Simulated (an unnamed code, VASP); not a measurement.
**One calculation of Zr, two programs**

```
CELL_PARAMETERS angstrom
-2.46317 4.26276 3.08074
2.46317 -4.26276 3.08074
2.46317 4.26276 -3.08074
ATOMIC_POSITIONS crystal
Zr 0.25000 0.25000 0.00000
Zr 0.75000 0.75000 0.00000
Zr 0.33357 0.99998 0.33355
Zr 0.83357 0.50002 0.33359
Zr 0.66643 0.00002 0.66645
Zr 0.16643 0.49998 0.66641
```

Alike in both runs: functional LDA; k mesh 8 × 8 × 8; occupations gaussian, width 0.1 eV; no spin polarisation.

The unnamed code relaxed the structure, and its values are those at the end. VASP's run is a single point on that final structure, the one shown.

|  | VASP | unnamed code |
| --- | --- | --- |
| version | VASP 6.6.1 | unnamed code |
| potentials or method | VASP PAW LDA potentials, release 64 (Zr_sv) | scalar-relativistic, plane waves, PAW |
| plane-wave cutoff (eV) | 500 | 420 |
| valence electrons in the cell | 72 | 72 |

The unnamed code gave:

| Quantity | Value |
| --- | --- |
| gap on the k mesh at the Fermi level (eV) | none |
| pressure (GPa) | 0.0 |

Question: What did VASP give for the same quantities?

Answer: gap on the k mesh at the Fermi level (eV): none; pressure (GPa): 0.1.

The unnamed code warns that its potentials were made for another functional, while VASP's fit it. LDA's correlation is that of Perdew and Zunger in VASP and of Perdew and Wang (1992) in the unnamed code. A gap of «none» marks a metal or a gap that the smearing closes.

Time and hardware:

- unnamed code: 228 s of wall time on 2 threads of an Intel Xeon at 2.3 GHz, started by `dft run input.yaml --threads 2 --pin off --max-ram 6144MiB --backend cpu --events-out ev --progress --plain --runs-dir out`.

Each run was timed once on a shared host, so it is rough. The unnamed code's time covers its whole relaxation, of 18 steps. The unnamed code was a development build. These times show the scale of the cost.
